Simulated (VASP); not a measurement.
# NaCdF4 (P4/mmm) in VASP: single point with PBE

Aim: the single point of NaCdF4 with PBE.

Everything below comes from runs of VASP 6.6.1. Logs are shortened: lines on timing, memory, paths and dates and some standing lists are left out, and cuts for length are marked.

## Step 1: The cell of the first run

It takes space group P4/mmm (No. 123, tetragonal). The conventional cell has a = 4.158 Å, b = 4.158 Å, c = 6.649 Å, α = 90.00°, β = 90.00°, γ = 90.00°. Na (site symmetry 4/mmm) has 16 F at 3.19 to 3.92 Å and 4 Na at 4.16 Å within 4.2 Å. Within 2.8 Å of Cd (site symmetry 4/mmm) lie 6 F at 2.08 to 2.10 Å. F (site symmetry 4mm) has 1 Cd at 2.10 Å and 1 F at 2.45 Å within 2.8 Å. F (site symmetry mmm) has 2 Cd at 2.08 Å within 2.8 Å.

## Step 2: Single point, PBE

The input, INCAR:

```
SYSTEM = NaCdF4
PREC     = Accurate       ! precision mode
ENCUT    = 1130           ! plane-wave cutoff, eV
EDIFF    = 1E-6           ! SCF threshold, eV
ISMEAR   = 0              ! smearing method
SIGMA    = 0.1            ! smearing width, eV
LREAL    = .FALSE.        ! projectors in reciprocal space
LASPH    = .TRUE.         ! aspherical terms in the spheres
NELM     = 120            ! most SCF steps
ALGO     = Normal         ! electronic algorithm
ISIF     = 2              ! what is computed and relaxed
LWAVE    = .FALSE.        ! write WAVECAR
LCHARG   = .FALSE.        ! write CHGCAR
GGA      = PE             ! functional
NBANDS   = 38             ! bands
GGA_COMPAT= .FALSE.
```

The input, KPOINTS:

```
regular mesh
0
G
  4 4 4
  0 0 0
```

The input, POSCAR:

```
NaCdF4
1.0
    4.1580000000      0.0000000000      0.0000000000
    0.0000000000      4.1580000000      0.0000000000
    0.0000000000      0.0000000000      6.6494897400
Na Cd F
1 1 4
Direct
    0.5000000000      0.5000000000      0.5000000000
    0.0000000000      0.0000000000      0.0000000000
    0.0000000000      0.0000000000      0.6841862900
    0.5000000000      0.0000000000      0.0000000000
    0.0000000000      0.5000000000      0.0000000000
    0.0000000000      0.0000000000      0.3158137100
```

Potentials or basis: VASP PAW PBE potentials, release 64 (Na_sv, Cd_sv_GW, F).

Command:

```console
> cat potpaw_PBE.64/Na_sv/POTCAR potpaw_PBE.64/Cd_sv_GW/POTCAR potpaw_PBE.64/F/POTCAR > POTCAR
> mpirun -np 1 vasp_std > vasp.out
```

OUTCAR:

```text
SYSTEM = NaCdF4
   PREC = Accurate
   ENCUT = 1130
   EDIFF = 1E-6
   ISMEAR = 0
   LREAL = .FALSE.
   LASPH = .TRUE.
   NELM = 120
   ISIF = 2
   GGA = PE

 ion  position               nearest neighbor table
   1  0.500  0.500  0.500-
   2  0.000  0.000  0.000-   4 2.08   5 2.08   5 2.08   4 2.08   3 2.10   6 2.10
   3  0.000  0.000  0.684-   2 2.10
   4  0.500  0.000  0.000-   2 2.08   2 2.08
   5  0.000  0.500  0.000-   2 2.08   2 2.08
   6  0.000  0.000  0.316-   2 2.10

  LATTYP: Found a simple tetragonal cell.
 ALAT       =     4.1580000000
 C/A-ratio  =     1.5992038817

  Lattice vectors:

 A1 = (   4.1580000000,   0.0000000000,   0.0000000000)
 A2 = (   0.0000000000,   4.1580000000,   0.0000000000)
 A3 = (   0.0000000000,   0.0000000000,   6.6494897400)

Analysis of symmetry for initial positions (statically):
=====================================================================
 Subroutine PRICEL returns:
 Original cell was already a primitive cell.

 Routine SETGRP: Setting up the symmetry group for a
 simple tetragonal supercell.

 Subroutine GETGRP returns: Found 16 space group operations
 (whereof 16 operations were pure point group operations)
 out of a pool of 16 trial point group operations.

The static configuration has the point symmetry D_4h.

Analysis of symmetry for dynamics (positions and initial velocities):
=====================================================================
 Subroutine PRICEL returns:
 Original cell was already a primitive cell.

 Routine SETGRP: Setting up the symmetry group for a
 simple tetragonal supercell.

 Subroutine GETGRP returns: Found 16 space group operations
 (whereof 16 operations were pure point group operations)
 out of a pool of 16 trial point group operations.

The dynamic configuration has the point symmetry D_4h.

 Subroutine INISYM returns: Found 16 space group operations
 (whereof 16 operations are pure point group operations),
 and found     1 'primitive' translations

----------------------------------------------------------------------------------------

                                     Primitive cell

  volume of cell :     114.9628

  direct lattice vectors                    reciprocal lattice vectors
     4.158000000  0.000000000  0.000000000     0.240500241  0.000000000  0.000000000
     0.000000000  4.158000000  0.000000000     0.000000000  0.240500241  0.000000000
     0.000000000  0.000000000  6.649489740     0.000000000  0.000000000  0.150387479

  length of vectors
     4.158000000  4.158000000  6.649489740     0.240500241  0.240500241  0.150387479

  position of ions in fractional coordinates (direct lattice)
     0.500000000  0.500000000  0.500000000
     0.000000000  0.000000000  0.000000000
     0.000000000  0.000000000  0.684186290
     0.500000000  0.000000000  0.000000000
     0.000000000  0.500000000  0.000000000
     0.000000000  0.000000000  0.315813710

  ion indices of the primitive-cell ions
   primitive index   ion index
                 1           1
                 2           2
                 3           3
                 4           4
                 5           5
                 6           6

----------------------------------------------------------------------------------------

 KPOINTS: regular mesh

Automatic generation of k-mesh.
 Grid dimensions read from file:
 generate k-points for:    4    4    4

 Generating k-lattice:

  Cartesian coordinates                     Fractional coordinates (reciprocal lattice)
     0.060125060  0.000000000  0.000000000     0.250000000  0.000000000  0.000000000
     0.000000000  0.060125060  0.000000000     0.000000000  0.250000000  0.000000000
     0.000000000  0.000000000  0.037596870     0.000000000  0.000000000  0.250000000

  Length of vectors
     0.060125060  0.060125060  0.037596870

  Shift w.r.t. Gamma in fractional coordinates (k-lattice)
     0.000000000  0.000000000  0.000000000

 Subroutine IBZKPT returns following result:
 ===========================================

 Found     18 irreducible k-points:

 Following reciprocal coordinates:
            Coordinates               Weight
  0.000000  0.000000  0.000000      1.000000
  0.250000  0.000000  0.000000      4.000000
  0.500000  0.000000  0.000000      2.000000
  0.250000  0.250000  0.000000      4.000000
  0.500000  0.250000  0.000000      4.000000
  0.500000  0.500000  0.000000      1.000000
[... 10 lines left out ...]
  0.500000  0.250000  0.500000      4.000000
  0.500000  0.500000  0.500000      1.000000
   k-points           NKPTS =     18   k-points in BZ     NKDIM =     18   number of bands    NBANDS=     38
   number of dos      NEDOS =    301   number of ions     NIONS =      6
   total plane-waves  NPLWV = 184320
   dimension x,y,z NGX =    48 NGY =   48 NGZ =   80
   dimension x,y,z NGXF=    96 NGYF=   96 NGZF=  160
   ions per type =               1   1   4
   NGX,Y,Z   is equivalent  to a cutoff of  19.19, 19.19, 20.00 a.u.
   NGXF,Y,Z  is equivalent  to a cutoff of  38.38, 38.38, 40.00 a.u.
 SYSTEM =  NaCdF4
   PREC   = accura    normal or accurate (medium, high low for compatibility)
   ISTART =      0    job   : 0-new  1-cont  2-samecut
   ICHARG =      2    charge: 1-file 2-atom 10-const
   ISPIN  =      1    spin polarized calculation?
   LNONCOLLINEAR =      F non collinear calculations
   LSORBIT =      F    spin-orbit coupling
   LASPH  =      T    aspherical Exc in radial PAW
   ENCUT  = 1130.0 eV  83.05 Ry    9.11 a.u.  11.40 11.40 18.23*2*pi/ulx,y,z
   NELM   =    120;   NELMIN=  2; NELMDL= -5     # of ELM steps
   EDIFF  = 0.1E-05   stopping-criterion for ELM
   LREAL  =      F    real-space projection
   EDIFFG = 0.1E-04   stopping-criterion for IOM
   NSW    =      0    number of steps for IOM
   IBRION =     -1    ionic relax: 0-MD 1-quasi-New 2-CG
   NFREE  =      0    steps in history (QN), initial steepest desc. (CG)
   ISIF   =      2    stress and relaxation
   ISYM   =      2    0-nonsym 1-usesym 2-fastsym
   POTIM  = 0.5000    time-step for ionic-motion
   TEBEG  =    0.0;   TEEND  =   0.0 temperature during run
   PSTRESS=    0.0 pullay stress
   NELECT =      57.0000    total number of electrons
   NUPDOWN=      -1.0000    fix difference up-down
   EMIN   =  10.00;   EMAX   =-10.00  energy-range for DOS
   EFERMI =   0.00;   METHOD = LEGACY
   ISMEAR =     0;   SIGMA  =   0.10  broadening in eV -4-tet -1-fermi 0-gaus
   EFERMI_NEDOS =   21; number of points for ismear=-14 and -15
   IALGO  =     38    algorithm
   IMIX   =      4    mixing-type and parameters
     AMIX     =   0.40;   BMIX     =  1.00
     AMIX_MAG =   1.60;   BMIX_MAG =  1.00
  volume/ion in A,a.u.               =      19.16       129.30
  Fermi-wavevector in a.u.,A,eV,Ry     =   1.295729  2.448572 22.842990  1.678912
  Thomas-Fermi vector in A             =   2.427230
   LORBIT       =      0    0 simple, 1 ext, 2 COOP (PROOUT), +10 PAW based schemes
   GGA     = PE    functional components
   LHFCALC =     F    Hartree Fock is set to
   AEXX    =    0.0000 exact exchange contribution
   IVDW    =     0    specifies the selected vdW correction
   LEPSILON=     F    determine dielectric tensor
   LRPA    =     F    only Hartree local field effects (RPA)
 non-spin polarized calculation
 Gauss-broadening in eV      SIGMA  =   0.10
  energy-cutoff  :     1130.00
  volume of cell :      114.96
 maximum number of plane-waves:      9944
 NGX is ok and might be reduce to    48

 number of electron      56.9999999 magnetization

 Free energy of the ion-electron system (eV)
  ---------------------------------------------------
  ext. energy  EPLUGINS =         0.00000000
  ---------------------------------------------------
  free energy    TOTEN  =       -20.17084848 eV

  energy without entropy =      -20.16260933  energy(sigma->0) =      -20.16672891

 E-fermi :  -2.3153     XC(G=0):  -7.6009

 val. band max:       -2.3261648463   @ k =   0.5000   0.2500   0.0000
 cond. band min:      -2.2021593731   @ k =   0.2500   0.2500   0.5000
 fundamental gap:      0.1240054732
 Fermi energy:        -2.3153133353

 k-point     1 :       0.0000    0.0000    0.0000
  band No.  band energies     occupation
      1    -101.9564      2.00000
      2     -63.0517      2.00000
      3     -63.0095      2.00000
      4     -63.0095      2.00000
      5     -52.6741      2.00000
      6     -24.5810      2.00000
[... 30 lines left out ...]
     37      12.4045      0.00000
     38      12.4051      0.00000

 k-point     2 :       0.2500    0.0000    0.0000
  band No.  band energies     occupation
      1    -101.9564      2.00000
      2     -63.0517      2.00000
      3     -63.0099      2.00000
      4     -63.0095      2.00000
      5     -52.6740      2.00000
      6     -24.5805      2.00000
[... 30 lines left out ...]
     37      11.7193      0.00000
     38      12.2832      0.00000

 k-point     3 :       0.5000    0.0000    0.0000
  band No.  band energies     occupation
      1    -101.9564      2.00000
      2     -63.0517      2.00000
      3     -63.0103      2.00000
      4     -63.0095      2.00000
      5     -52.6740      2.00000
      6     -24.5800      2.00000
[... 30 lines left out ...]
     37      11.9972      0.00000
     38      12.2794      0.00000

 k-point     4 :       0.2500    0.2500    0.0000
  band No.  band energies     occupation
      1    -101.9564      2.00000
      2     -63.0517      2.00000
      3     -63.0099      2.00000
      4     -63.0099      2.00000
      5     -52.6740      2.00000
      6     -24.5802      2.00000
[... 30 lines left out ...]
     37      10.4492      0.00000
     38      11.0188      0.00000
[... 457 lines left out ...]
      4     -63.0099      2.00000
      5     -52.6740      2.00000
      6     -24.5803      2.00000
[... 30 lines left out ...]
     37      10.7037      0.00000
     38      11.7506      0.00000

 k-point    17 :       0.5000    0.2500    0.5000
  band No.  band energies     occupation
      1    -101.9564      2.00000
      2     -63.0517      2.00000
      3     -63.0103      2.00000
      4     -63.0099      2.00000
      5     -52.6740      2.00000
      6     -24.5799      2.00000
[... 30 lines left out ...]
     37      10.1408      0.00000
     38      11.6311      0.00000

 k-point    18 :       0.5000    0.5000    0.5000
  band No.  band energies     occupation
      1    -101.9564      2.00000
      2     -63.0517      2.00000
      3     -63.0102      2.00000
      4     -63.0102      2.00000
      5     -52.6739      2.00000
      6     -24.5797      2.00000
[... 30 lines left out ...]
     37       8.8043      0.00000
     38      12.2313      0.00000

------------------------ aborting loop because EDIFF is reached ----------------------------------------

  FORCE on cell =-STRESS in cart. coord.  units (eV):
  Direction    XX          YY          ZZ          XY          YZ          ZX
  --------------------------------------------------------------------------------------
  -------------------------------------------------------------------------------------
  Total        1.1352409      1.1352409     -0.0092107      0.0000000      0.0000000      0.0000000
  in kB       15.8212694     15.8212694     -0.1283652      0.0000000      0.0000000      0.0000000
  external PRESSURE =      10.5047245 kB  Pullay stress =       0.0000000 kB

 VOLUME and BASIS-vectors are now :
 -----------------------------------------------------------------------------
  energy-cutoff  :     1130.00
  volume of cell :      114.96
      direct lattice vectors                 reciprocal lattice vectors
     4.158000000  0.000000000  0.000000000     0.240500241  0.000000000  0.000000000
     0.000000000  4.158000000  0.000000000     0.000000000  0.240500241  0.000000000
     0.000000000  0.000000000  6.649489740     0.000000000  0.000000000  0.150387479

 POSITION                                       TOTAL-FORCE (eV/Angst)
 -----------------------------------------------------------------------------------
      2.07900      2.07900      3.32474         0.000000      0.000000      0.000000
      0.00000      0.00000      0.00000         0.000000      0.000000      0.000000
      0.00000      0.00000      4.54949         0.000000      0.000000     -0.322150
      2.07900      0.00000      0.00000         0.000000      0.000000      0.000000
      0.00000      2.07900      0.00000         0.000000      0.000000      0.000000
      0.00000      0.00000      2.10000         0.000000      0.000000      0.322150
 -----------------------------------------------------------------------------------
    total drift:                                0.000000     -0.000000      0.000000

  FREE ENERGIE OF THE ION-ELECTRON SYSTEM (eV)
  ---------------------------------------------------
  free  energy   TOTEN  =       -20.1708484801 eV

  energy  without entropy=      -20.1626093325  energy(sigma->0) =      -20.16672891
```

Run time: 6.6 min. Hardware: 1 thread of Intel Xeon Platinum 8259CL at 2.50GHz (Skylake/Cascade Lake), shared host; peak memory 0.61 GiB.

What came out:

```
Free energy            : -20.1708 eV
Pressure               : 1.1 GPa
Largest force          : 0.322 eV/Å
Band gap on the k mesh : zero (an odd number of electrons rules out a gap without spin polarisation)
```

Forces on the atoms (eV/Å):
```
Na   0.000  0.000  0.000
Cd   0.000  0.000  0.000
F    0.000  0.000 -0.322
F    0.000  0.000  0.000
F    0.000  0.000  0.000
F    0.000  0.000  0.322
```

Caveat: the k points lie up to 0.38 Å⁻¹ apart, too coarse for converged energies and pressures of a metal; an odd number of electrons without spin polarisation forces a metal; a magnetic or distorted state may lie lower.

The gap in the log of VASP goes by the Fermi energy; the results here count the filled bands.